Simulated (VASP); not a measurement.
Input of a VASP 6.6.1 run:

INCAR

```
SYSTEM = Cr
PREC = Accurate
ENCUT = 520
EDIFF = 1E-6
ISMEAR = -1
SIGMA = 0.1
LREAL = .FALSE.
LASPH = .TRUE.
NELM = 60
ALGO = Normal
ISIF = 2
LWAVE = .FALSE.
LCHARG = .FALSE.
GGA = RP
NBANDS = 19
```

The input KPOINTS:

```
regular mesh
0
G
  16 16 8
  0 0 0
```

The input POSCAR:

```
Cr
1.0
    2.4381863265      0.0000000000      0.0000000000
   -1.2190931632      2.1115312979      0.0000000000
    0.0000000000      0.0000000000      4.3554686103
Cr
2
Direct
    0.3333333333      0.6666666667      0.2500000000
    0.6666666667      0.3333333333      0.7500000000
```

Potentials or basis: VASP PAW PBE potentials, release 64 (Cr_pv).

Run with:

```sh
$ cat potpaw_PBE.64/Cr_pv/POTCAR > POTCAR
$ mpirun -np 1 vasp_std > vasp.out
```

(1) Estimate the pressure.

(2) What does it give for the band gap on the k mesh?

## Answers

(1) 21.6 GPa.

(2) zero (band 12 reaches 12.38 eV, above the bottom of band 13 at 10.98 eV).

Caveat: the PAW data sets were made with another functional, which shifts forces and pressure a little; the run has no spin polarisation.

Timing: the RPBE single point behind this (2 atoms in its input) took 38 s (wall time) on one MPI rank of Intel Xeon Platinum 8375C (Ice Lake). The host was shared with other jobs, which can slow a run.
